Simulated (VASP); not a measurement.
**MgNb2O4: single point with PBE**

The system is MgNb2O4.

```
Mg Nb O
1.0
    -3.28400    3.28400    3.01257
     3.28400   -3.28400    3.01257
     3.28400    3.28400   -3.01257
Mg Nb O
1 2 4
Direct
  0.50000 0.50000 0.00000
  0.75000 0.25000 0.50000
  0.25000 0.75000 0.50000
  0.50000 0.19784 0.69784
  0.50000 0.80216 0.30216
  0.80216 0.50000 0.30216
  0.19784 0.50000 0.69784
```

The cell was generated, and may not be a known phase.

| Property | Result |
| --- | --- |
| Program | VASP 6.6.1 |
| Task | single point |
| Functional | PBE |
| Potentials or basis | VASP PAW PBE potentials, release 64 (Mg, Nb_sv, O) |
| Cutoff | 600 eV |
| k mesh | 3 × 3 × 3 |
| Occupations | gaussian, width 0.15 eV |
| Spin | no spin polarisation |
| Dipole correction | no |
| Further INCAR settings | ALGO = Normal; EDIFF = 1e-06; NBANDS = 35 |

| Quantity | Value |
| --- | --- |
| Pressure | 0.0 GPa |
| Largest force | 0.012 eV/Å |
| Band gap on the k mesh | zero (bands 26 and 27 overlap by 0.44 eV) |

Forces in eV/Å, atoms in the order of the input:
```
Mg   0.000  0.000  0.000
Nb   0.000  0.000  0.000
Nb   0.000  0.000  0.000
O    0.012  0.000  0.000
O   -0.012  0.000  0.000
O    0.000 -0.012  0.000
O    0.000  0.012  0.000
```

Stress tensor (GPa, compression positive):
```
 0.04  0.00  0.00
 0.00  0.04  0.00
 0.00  0.00 -0.12
```

Levels at points of the mesh, in eV from the Fermi level:
```
           k point  band 22  band 23  band 24  band 25  band 26  band 27  band 28  band 29  band 30  band 31
(0.00, 0.00, 0.00)    -5.61    -5.46    -4.09    -1.47    -0.29    -0.02     1.05     1.07     1.40     1.84
```

Wall time 44 s on 1 thread of Intel Xeon 8481C (shared host), peak memory 0.33 GiB.

Caveat: the k points lie up to 0.47 Å⁻¹ apart.
